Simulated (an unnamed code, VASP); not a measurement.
Two plane-wave programs on As

The input INCAR:

```
  PREC = Accurate
  ENCUT = 400
  EDIFF = 1E-6
  ISMEAR = 0
  SIGMA = 0.05
  LREAL = F
  LASPH = T
  NELM = 120
  ALGO = Normal
  ISIF = 2
  LWAVE = F
  LCHARG = F
  LDIPOL = T
  IDIPOL = 3
  DIPOL = 0.5 0.5 0.371
  GGA = PE
  IVDW = 12
  NBANDS = 38
  GGA_COMPAT = F
  NELMDL = -8
```

File KPOINTS:

```
regular mesh
0
Gamma
  9 9 1
```

Contents of POSCAR:

```
As
1.0
    3.5716243461      0.0000000000      0.0000000000
   -1.7858121731      3.0931174165      0.0000000000
    0.0000000000      0.0000000000     20.2951239530
As
4
Direct
    0.3333333333      0.6666666667      0.2217281358
    0.6666666667      0.3333333333      0.2905900940
    0.6666666667      0.3333333333      0.4517125393
    1.0000000000      0.0000000000      0.5205744975
```

Input for the unnamed code:

```yaml
crystal:
  lattice:
    - [3.5716242768, 0.0, 0.0]
    - [-1.7858121384, 3.0931173565, 0.0]
    - [0.0, 0.0, 20.295123926]
  atoms:
    - { symbol: As, position: [0.3333333333, 0.6666666667, 0.2217281361] }
    - { symbol: As, position: [0.6666666667, 0.3333333333, 0.2905900937] }
    - { symbol: As, position: [0.6666666667, 0.3333333333, 0.4517125392] }
    - { symbol: As, position: [1.0, 0.0, 0.5205744968] }
basis:
  ecutwfc: 420
kpoints:
  mp_grid: { grid: [9, 9, 1] }
hamiltonian:
  xc: pbe
  dispersion: d3bj
scf:
  occupations: { method: gaussian, width: 0.05 }
output:
  forces: true
  eigenvalues: true
efield:
  axis: 3
  dipole_correction: true
  ramp_width: 0.04
```

Alike in both runs: task single point; functional PBE; dispersion D3(BJ); k mesh 9 × 9 × 1; occupations gaussian, width 0.05 eV; no spin polarisation.

```csv
,VASP,unnamed code
version,VASP 6.6.1,unnamed code
potentials or method,"VASP PAW PBE potentials, release 64 (As_d)","scalar-relativistic, plane waves, PAW"
plane-wave cutoff (eV),400,420
valence electrons in the cell,60,60
```

|  | VASP | unnamed code | unnamed code less VASP |
| --- | --- | --- | --- |
| gap on the k mesh at the Fermi level (eV) | 0.75 | 0.76 | +0.011 |
| least direct gap on the mesh (eV) | 1.30 | 1.31 | +0.010 |
| rms of the force components (eV/Å) | 0.097 | 0.103 | +0.0061 |

Atom by atom the forces differ by 0.014 eV/Å (rms over components).

Cost of the runs:

|  | unnamed code | VASP |
| --- | --- | --- |
| wall time | 1.5 s | not given |
| run on | 4 threads | 1 core |
| processor | Intel Xeon 6975P-C (Granite Rapids) | AMD EPYC 9R45 (Zen 5) |
| launch command | `dft run input.yaml --threads 4 --pin off --max-ram 12288MiB --backend cpu --events-out ev --progress --plain --runs-dir out` | `mpirun -np 1 vasp_std > vasp.out` |

Each time is that of a single run on a shared host, so it is rough. A time includes anything else that the run computed. The unnamed code was a development build. These times show the scale of the cost.
